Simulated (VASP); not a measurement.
# Rh (P6_3/mmc) in VASP: a series of runs

Runs on Rh. Level: PBEsol. Tasks: single point, relaxation of cell and atoms.

Program: VASP 6.6.1. These are calculated values, not measurements. Logs are shortened: lines on timing, memory, paths and dates and some standing lists are left out, and cuts for length are marked.

### 1 The cell of the first run

It takes space group P6_3/mmc (No. 194, hexagonal). Conventional cell: a = 2.671 Å, b = 2.671 Å, c = 4.317 Å, α = 90.00°, β = 90.00°, γ = 120.00°. Within 3.5 Å of Rh (site symmetry -6m2) lie 12 Rh at 2.65 to 2.67 Å.

This isn't the form of Rh at room conditions, which is fcc.

### 2 Single point, PBEsol

File INCAR:

```
PREC = Accurate
ENCUT = 520
EDIFF = 1E-6
ISMEAR = -1
SIGMA = 0.05
LREAL = False
LASPH = True
NELM = 100
ALGO = Normal
ISIF = 2
LWAVE = False
LCHARG = False
GGA = PS
NBANDS = 22
```

File KPOINTS:

```
regular mesh
0
Gamma
  11 11 6
```

File POSCAR:

```
Rh
1.0
    2.6708799252      0.0000000000      0.0000000000
   -1.3354399626      2.3130498657      0.0000000000
    0.0000000000      0.0000000000      4.3172213887
Rh
2
Direct
    0.3333333333      0.6666666667      0.2500000000
    0.6666666667      0.3333333333      0.7500000000
```

Potentials or basis: VASP PAW PBE potentials, release 64 (Rh_pv).

Command:

```
cat potpaw_PBE.64/Rh_pv/POTCAR > POTCAR
mpirun -np 1 vasp_std > vasp.out
```

OUTCAR:

```text
PREC = Accurate
   ENCUT = 520
   EDIFF = 1E-6
   ISMEAR = -1
   LREAL = False
   LASPH = True
   NELM = 100
   ISIF = 2
   GGA = PS

 ion  position               nearest neighbor table
   1  0.333  0.667  0.250-   2 2.65   2 2.65   2 2.65   2 2.65   2 2.65   2 2.65
   2  0.667  0.333  0.750-   1 2.65   1 2.65   1 2.65   1 2.65   1 2.65   1 2.65

  LATTYP: Found a hexagonal cell.
 ALAT       =     2.6708799252
 C/A-ratio  =     1.6164041475

  Lattice vectors:

 A1 = (   2.6708799252,   0.0000000000,   0.0000000000)
 A2 = (  -1.3354399626,   2.3130498657,   0.0000000000)
 A3 = (   0.0000000000,   0.0000000000,   4.3172213887)

Analysis of symmetry for initial positions (statically):
=====================================================================
 Subroutine PRICEL returns:
 Original cell was already a primitive cell.

 Routine SETGRP: Setting up the symmetry group for a
 hexagonal supercell.

 Subroutine GETGRP returns: Found 24 space group operations
 (whereof 12 operations were pure point group operations)
 out of a pool of 24 trial point group operations.

The static configuration has the point symmetry D_3d.
 The point group associated with its full space group is D_6h.

Analysis of symmetry for dynamics (positions and initial velocities):
=====================================================================
 Subroutine PRICEL returns:
 Original cell was already a primitive cell.

 Routine SETGRP: Setting up the symmetry group for a
 hexagonal supercell.

 Subroutine GETGRP returns: Found 24 space group operations
 (whereof 12 operations were pure point group operations)
 out of a pool of 24 trial point group operations.

The dynamic configuration has the point symmetry D_3d.
 The point group associated with its full space group is D_6h.

 Subroutine INISYM returns: Found 24 space group operations
 (whereof 12 operations are pure point group operations),
 and found     1 'primitive' translations

----------------------------------------------------------------------------------------

                                     Primitive cell

  volume of cell :      26.6713

  direct lattice vectors                    reciprocal lattice vectors
     2.670879925  0.000000000  0.000000000     0.374408445  0.216164817  0.000000000
    -1.335439963  2.313049866  0.000000000     0.000000000  0.432329633  0.000000000
     0.000000000  0.000000000  4.317221389     0.000000000  0.000000000  0.231630466

  length of vectors
     2.670879925  2.670879925  4.317221389     0.432329633  0.432329633  0.231630466

  position of ions in fractional coordinates (direct lattice)
     0.333333333  0.666666667  0.250000000
     0.666666667  0.333333333  0.750000000

  ion indices of the primitive-cell ions
   primitive index   ion index
                 1           1
                 2           2

----------------------------------------------------------------------------------------

 KPOINTS: regular mesh

Automatic generation of k-mesh.
 Grid dimensions read from file:
 generate k-points for:   11   11    6

 Generating k-lattice:

  Cartesian coordinates                     Fractional coordinates (reciprocal lattice)
     0.034037131  0.019651347  0.000000000     0.090909091 -0.000000000  0.000000000
     0.000000000  0.039302694  0.000000000     0.000000000  0.090909091  0.000000000
     0.000000000  0.000000000  0.038605078     0.000000000  0.000000000  0.166666667

  Length of vectors
     0.039302694  0.039302694  0.038605078

  Shift w.r.t. Gamma in fractional coordinates (k-lattice)
     0.000000000  0.000000000  0.000000000

 Subroutine IBZKPT returns following result:
 ===========================================

 Found     64 irreducible k-points:

 Following reciprocal coordinates:
            Coordinates               Weight
  0.000000  0.000000  0.000000      1.000000
  0.090909 -0.000000  0.000000      6.000000
  0.181818  0.000000  0.000000      6.000000
  0.272727  0.000000  0.000000      6.000000
  0.363636 -0.000000  0.000000      6.000000
  0.454545  0.000000  0.000000      6.000000
[... 16 lines left out ...]
  0.090909  0.090909  0.166667     12.000000
  0.181818  0.090909  0.166667     24.000000
 [... further k-points ...]
   k-points           NKPTS =     64   k-points in BZ     NKDIM =     64   number of bands    NBANDS=     22
   number of dos      NEDOS =    301   number of ions     NIONS =      2
   total plane-waves  NPLWV =  12800
   dimension x,y,z NGX =    20 NGY =   20 NGZ =   32
   dimension x,y,z NGXF=    40 NGYF=   40 NGZF=   64
   ions per type =               2
   NGX,Y,Z   is equivalent  to a cutoff of  12.45, 12.45, 12.32 a.u.
   NGXF,Y,Z  is equivalent  to a cutoff of  24.90, 24.90, 24.64 a.u.
 SYSTEM =  unknown system
   PREC   = accura    normal or accurate (medium, high low for compatibility)
   ISTART =      0    job   : 0-new  1-cont  2-samecut
   ICHARG =      2    charge: 1-file 2-atom 10-const
   ISPIN  =      1    spin polarized calculation?
   LNONCOLLINEAR =      F non collinear calculations
   LSORBIT =      F    spin-orbit coupling
   LASPH  =      T    aspherical Exc in radial PAW
   ENCUT  =  520.0 eV  38.22 Ry    6.18 a.u.   4.97  4.97  8.03*2*pi/ulx,y,z
   NELM   =    100;   NELMIN=  2; NELMDL= -5     # of ELM steps
   EDIFF  = 0.1E-05   stopping-criterion for ELM
   LREAL  =      F    real-space projection
   EDIFFG = 0.1E-04   stopping-criterion for IOM
   NSW    =      0    number of steps for IOM
   IBRION =     -1    ionic relax: 0-MD 1-quasi-New 2-CG
   NFREE  =      0    steps in history (QN), initial steepest desc. (CG)
   ISIF   =      2    stress and relaxation
   ISYM   =      2    0-nonsym 1-usesym 2-fastsym
   POTIM  = 0.5000    time-step for ionic-motion
   TEBEG  =    0.0;   TEEND  =   0.0 temperature during run
   PSTRESS=    0.0 pullay stress
   NELECT =      30.0000    total number of electrons
   NUPDOWN=      -1.0000    fix difference up-down
   EMIN   =  10.00;   EMAX   =-10.00  energy-range for DOS
   EFERMI =   0.00;   METHOD = LEGACY
   ISMEAR =    -1;   SIGMA  =   0.05  broadening in eV -4-tet -1-fermi 0-gaus
   EFERMI_NEDOS =   21; number of points for ismear=-14 and -15
   IALGO  =     38    algorithm
   IMIX   =      4    mixing-type and parameters
     AMIX     =   0.40;   BMIX     =  1.00
     AMIX_MAG =   1.60;   BMIX_MAG =  1.00
  volume/ion in A,a.u.               =      13.34        89.99
  Fermi-wavevector in a.u.,A,eV,Ry     =   1.702553  3.217359 39.439036  2.898687
  Thomas-Fermi vector in A             =   2.782302
   LORBIT       =      0    0 simple, 1 ext, 2 COOP (PROOUT), +10 PAW based schemes
   GGA     = PS    functional components
   LHFCALC =     F    Hartree Fock is set to
   AEXX    =    0.0000 exact exchange contribution
   IVDW    =     0    specifies the selected vdW correction
   LEPSILON=     F    determine dielectric tensor
   LRPA    =     F    only Hartree local field effects (RPA)
 non-spin polarized calculation
  energy-cutoff  :      520.00
  volume of cell :       26.67
 maximum number of plane-waves:       746
 NGX is ok and might be reduce to    20

 number of electron      29.9999997 magnetization

 Free energy of the ion-electron system (eV)
  ---------------------------------------------------
  ext. energy  EPLUGINS =         0.00000000
  ---------------------------------------------------
  free energy    TOTEN  =       -16.19530315 eV

  energy without entropy =      -16.16820896  energy(sigma->0) =      -16.18175605

 E-fermi :  12.4222     XC(G=0): -14.4137

 val. band max:       12.4101378728   @ k =   0.0909  -0.0000   0.3333
 cond. band min:      12.4223395084   @ k =   0.3636  -0.0000   0.0000
 fundamental gap:      0.0122016355
 Fermi energy:        12.4222223245

 k-point     1 :       0.0000    0.0000    0.0000
  band No.  band energies     occupation
      1     -34.8856      2.00000
      2     -34.1564      2.00000
      3     -34.1564      2.00000
      4     -34.0465      2.00000
      5     -34.0372      2.00000
      6     -34.0372      2.00000
[... 14 lines left out ...]
     21      30.5152      0.00000
     22      31.1892      0.00000

 k-point     2 :       0.0909   -0.0000    0.0000
  band No.  band energies     occupation
      1     -34.8642      2.00000
      2     -34.2047      2.00000
      3     -34.1721      2.00000
      4     -34.0873      2.00000
      5     -34.0554      2.00000
      6     -34.0448      2.00000
[... 14 lines left out ...]
     21      30.8538      0.00000
     22      31.4409      0.00000

 k-point     3 :       0.1818    0.0000    0.0000
  band No.  band energies     occupation
      1     -34.8036      2.00000
      2     -34.3345      2.00000
      3     -34.2191      2.00000
      4     -34.2128      2.00000
      5     -34.0824      2.00000
      6     -34.0661      2.00000
[... 14 lines left out ...]
     21      31.0947      0.00000
     22      31.3356      0.00000

 k-point     4 :       0.2727    0.0000    0.0000
  band No.  band energies     occupation
      1     -34.7144      2.00000
      2     -34.5046      2.00000
      3     -34.3864      2.00000
      4     -34.2642      2.00000
      5     -34.1275      2.00000
      6     -34.0957      2.00000
[... 14 lines left out ...]
     21      29.0630      0.00000
     22      29.3634      0.00000

 k-point     5 :       0.3636   -0.0000    0.0000
  band No.  band energies     occupation
      1     -34.6608      2.00000
      2     -34.6145      2.00000
      3     -34.5352      2.00000
      4     -34.3100      2.00000
      5     -34.1868      2.00000
      6     -34.1239      2.00000
[... 417 lines left out ...]
 k-point    22 :       0.4545    0.0000    0.1667
  band No.  band energies     occupation
      1     -34.7901      2.00000
      2     -34.6638      2.00000
      3     -34.4686      2.00000
      4     -34.3237      2.00000
      5     -34.2277      2.00000
      6     -34.1543      2.00000
[... 14 lines left out ...]
     21      26.4085      0.00000
     22      26.9846      0.00000

 k-point    23 :       0.0909    0.0909    0.1667
  band No.  band energies     occupation
      1     -34.7807      2.00000
      2     -34.2705      2.00000
      3     -34.2380      2.00000
      4     -34.1793      2.00000
      5     -34.0869      2.00000
      6     -34.0758      2.00000
[... 14 lines left out ...]
     21      30.6148      0.00000
     22      31.0951      0.00000

 k-point    24 :       0.1818    0.0909    0.1667
  band No.  band energies     occupation
      1     -34.7264      2.00000
      2     -34.4023      2.00000
      3     -34.3681      2.00000
      4     -34.2352      2.00000
      5     -34.1214      2.00000
      6     -34.1084      2.00000
[... 14 lines left out ...]
     21      28.8617      0.00000
     22      29.9861      0.00000

 [... further k-points ...]
[... 5 lines left out ...]
  --------------------------------------------------------------------------------------
  -------------------------------------------------------------------------------------
  Total        0.8178569      0.8178569      0.8241580      0.0000000      0.0000000      0.0000000
  in kB       49.1297150     49.1297150     49.5082289      0.0000000      0.0000000      0.0000000
  external PRESSURE =      49.2558863 kB  Pullay stress =       0.0000000 kB

 VOLUME and BASIS-vectors are now :
 -----------------------------------------------------------------------------
  energy-cutoff  :      520.00
  volume of cell :       26.67
      direct lattice vectors                 reciprocal lattice vectors
     2.670879925  0.000000000  0.000000000     0.374408445  0.216164817  0.000000000
    -1.335439963  2.313049866  0.000000000     0.000000000  0.432329633  0.000000000
     0.000000000  0.000000000  4.317221389     0.000000000  0.000000000  0.231630466

 POSITION                                       TOTAL-FORCE (eV/Angst)
 -----------------------------------------------------------------------------------
     -0.00000      1.54203      1.07931         0.000000      0.000000      0.000000
      1.33544      0.77102      3.23792        -0.000000     -0.000000      0.000000
 -----------------------------------------------------------------------------------
    total drift:                               -0.000000      0.000000     -0.000000

  FREE ENERGIE OF THE ION-ELECTRON SYSTEM (eV)
  ---------------------------------------------------
  free  energy   TOTEN  =       -16.1953031463 eV

  energy  without entropy=      -16.1682089565  energy(sigma->0) =      -16.18175605
```

Wall time 15 s (1 thread of Intel Xeon Platinum 8559C (Emerald Rapids), shared host); peak memory 0.15 GiB.

What came out:

```
Free energy            : -16.1953 eV
Pressure               : 4.9 GPa
Band gap on the k mesh : zero (bands 15 and 16 overlap by 2.51 eV)
```

Levels at points of the mesh, in eV from the Fermi level:
```
           k point  band 11  band 12  band 13  band 14  band 15  band 16  band 17  band 18  band 19  band 20
(0.00, 0.00, 0.00)    -3.20    -2.64    -2.64    -2.01    -2.01     0.15     0.15     0.62     8.90    15.81
(0.00, 0.00, 0.50)    -3.32    -3.32    -3.32    -3.32    -0.45    -0.45    -0.45    -0.45    14.91    14.91
```

Caveat: the cell stands under pressure; the PAW data sets were made with another functional, which shifts forces and pressure a little.

### 3 Single point, PBEsol

This run uses another cell than the first one, of 13.56 Å³/atom.

File INCAR:

```
  PREC = Accurate
  ENCUT = 520
  EDIFF = 1E-7
  ISMEAR = -1
  SIGMA = 0.05
  LREAL = False
  LASPH = True
  NELM = 80
  ALGO = Normal
  ISIF = 2
  LWAVE = False
  LCHARG = True
  GGA = PS
  LELF = True
  LVHAR = True
  NBANDS = 22
```

File KPOINTS:

```
Automatic mesh
0
Gamma
  11 11 6
```

File POSCAR:

```
Rh
1.0
    2.6859645619      0.0000000000      0.0000000000
   -1.3429822810      2.3261135443      0.0000000000
    0.0000000000      0.0000000000      4.3394182923
Rh
2
Direct
    0.3333333333      0.6666666667      0.2500000000
    0.6666666667      0.3333333333      0.7500000000
```

Potentials or basis: VASP PAW PBE potentials, release 64 (Rh_pv).

Command:

```
cat potpaw_PBE.64/Rh_pv/POTCAR > POTCAR
mpirun -np 1 vasp_std > vasp.out
```

OUTCAR:

```text
PREC = Accurate
   ENCUT = 520
   EDIFF = 1E-7
   ISMEAR = -1
   LREAL = False
   LASPH = True
   NELM = 80
   ISIF = 2
   GGA = PS

 ion  position               nearest neighbor table
   1  0.333  0.667  0.250-   2 2.67   2 2.67   2 2.67   2 2.67   2 2.67   2 2.67
   2  0.667  0.333  0.750-   1 2.67   1 2.67   1 2.67   1 2.67   1 2.67   1 2.67

  LATTYP: Found a hexagonal cell.
 ALAT       =     2.6859645619
 C/A-ratio  =     1.6155903000

  Lattice vectors:

 A1 = (   2.6859645619,   0.0000000000,   0.0000000000)
[... 191 lines left out ...]
      4     -34.3280      2.00000
      5     -34.3180      2.00000
      6     -34.3180      2.00000
[... 589 lines left out ...]
     21      28.3845      0.00000
     22      29.5911      0.00000

 [... further k-points ...]
[... 5 lines left out ...]
  --------------------------------------------------------------------------------------
  -------------------------------------------------------------------------------------
  Total       -0.0109094     -0.0109094     -0.0065085      0.0000000     -0.0000000     -0.0000000
  in kB       -0.6446873     -0.6446873     -0.3846175      0.0000000     -0.0000000     -0.0000000
  external PRESSURE =      -0.5579974 kB  Pullay stress =       0.0000000 kB

 VOLUME and BASIS-vectors are now :
 -----------------------------------------------------------------------------
  energy-cutoff  :      520.00
  volume of cell :       27.11
      direct lattice vectors                 reciprocal lattice vectors
     2.685964562  0.000000000  0.000000000     0.372305731  0.214950814  0.000000000
    -1.342982281  2.326113544  0.000000000     0.000000000  0.429901628  0.000000000
     0.000000000  0.000000000  4.339418292     0.000000000  0.000000000  0.230445634

 POSITION                                       TOTAL-FORCE (eV/Angst)
 -----------------------------------------------------------------------------------
     -0.00000      1.55074      1.08485         0.000000     -0.000000      0.000000
      1.34298      0.77537      3.25456        -0.000000      0.000000      0.000000
 -----------------------------------------------------------------------------------
    total drift:                               -0.000000      0.000000     -0.000000

  FREE ENERGIE OF THE ION-ELECTRON SYSTEM (eV)
  ---------------------------------------------------
  free  energy   TOTEN  =       -16.2022567285 eV

  energy  without entropy=      -16.1743990321  energy(sigma->0) =      -16.18832788
```

stdout:

```text
POSCAR found type information on POSCAR Rh
 POSCAR found :  1 types and       2 ions
 scaLAPACK will be used
 -----------------------------------------------------------------------------
|                                                                             |
|                                                                             |
|     You enforced a specific xc type in the INCAR file but a different       |
|     I HOPE YOU KNOW WHAT YOU ARE DOING!                                     |
|                                                                             |
 -----------------------------------------------------------------------------

 LDA part: xc-table for (Slater+PW92), standard interpolation
 POSCAR, INCAR and KPOINTS ok, starting setup
 FFT: planning ... GRIDC
 FFT: planning ... GRID_SOFT
 FFT: planning ... GRID
 WAVECAR not read
 entering main loop
```

Wall time 18 s (1 thread of Intel Xeon Platinum 8559C (Emerald Rapids), shared host); peak memory 0.15 GiB.

Results:

| Property | Result |
| --- | --- |
| Free energy | -16.2023 eV |
| Pressure | -0.1 GPa |
| Band gap on the k mesh | zero (bands 15 and 16 overlap by 2.44 eV) |

Caveat: the PAW data sets were made with another functional, which shifts forces and pressure a little.

(Continued in part 2 of 2.)
